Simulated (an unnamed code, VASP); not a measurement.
# Two plane-wave programs on TiBMoC2

File INCAR:

```
SYSTEM = TiBMoC2
  PREC = Accurate
  ENCUT = 600
  EDIFF = 1E-6
  ISMEAR = 0
  SIGMA = 0.1
  LREAL = .False.
  LASPH = .True.
  NELM = 60
  ALGO = Normal
  ISIF = 3
  LWAVE = .False.
  LCHARG = .False.
  GGA = PE
  IBRION = 2
  NSW = 90
  EDIFFG = -0.04
```

The input KPOINTS:

```
regular mesh
0
Gamma
  6 6 4
  0 0 0
```

The input POSCAR:

```
TiBMoC2
1.0
    3.6524850700      0.0000000000      0.0000000000
   -1.8262425400      3.1631448600      0.0000000000
    0.0000000000      0.0000000000      5.4776991000
Ti B Mo C
1 1 1 2
Direct
    0.0000000000      0.0000000000      0.1678124600
    0.0000000000      0.0000000000      0.8976864900
    0.0000000000      0.0000000000      0.5309774100
    0.3333333300      0.6666666700      0.9292185500
    0.6666666700      0.3333333300      0.9292185500
```

Input for the unnamed code:

```yaml
crystal:
  lattice:
    - [3.65248507, 0.0, 0.0]
    - [-1.82624254, 3.16314486, 0.0]
    - [0.0, 0.0, 5.4776991]
  atoms:
    - { symbol: Ti, position: [0.0, 0.0, 0.16781246] }
    - { symbol: B, position: [0.0, 0.0, 0.89768649] }
    - { symbol: Mo, position: [0.0, 0.0, 0.53097741] }
    - { symbol: C, position: [0.33333333, 0.66666667, 0.92921855] }
    - { symbol: C, position: [0.66666667, 0.33333333, 0.92921855] }
basis:
  ecutwfc: 420
kpoints:
  mp_grid: { grid: [6, 6, 4] }
hamiltonian:
  xc: pbe
scf:
  occupations: { method: gaussian, width: 0.1 }
  lower_state_search: "off"
output:
  forces: true
  stress: true
  eigenvalues: true
relax:
  adjacent_minimum: "off"
  f_tol: 0.04
  max_steps: 70
  cell: { stress_tol: 0.4 }
```

Alike in both runs: task relaxation of cell and atoms; functional PBE; k mesh 6 × 6 × 4; occupations gaussian, width 0.1 eV; no spin polarisation.

|  | VASP | unnamed code |
| --- | --- | --- |
| version | VASP 6.6.1 | unnamed code |
| potentials or method | VASP PAW PBE potentials, release 64 (Ti_sv, B, Mo_sv, C), cutoff 600 eV | scalar-relativistic, plane waves, PAW |
| valence electrons in the cell | 37 | 37 |

|  | VASP | unnamed code | unnamed code less VASP |
| --- | --- | --- | --- |
| gap on the k mesh at the Fermi level, each at its own relaxed structure (eV) | none | none | - |
| relaxed volume (Å³/atom) | 10.50 | 10.52 | +0.013 |
| relaxed length of the cell vector where the two differ most in proportion (Å) | 7.203 | 7.227 | +0.0243 |

A gap of «none» marks a metal or a gap that the smearing closes.

Noted on VASP's run: the volume moved by over 15 %.

Time and hardware:

- unnamed code: 67 s of wall time on 1 thread of an Arm Neoverse V2, started by `dft run input.yaml --threads 1 --pin off --max-ram 2560MiB --backend cpu --events-out ev --progress --plain --runs-dir out`.

Each time is that of a single run on a shared host, so it is rough. The unnamed code's time covers its whole relaxation, of 18 steps. The unnamed code was a development build. These times show the scale of the cost.
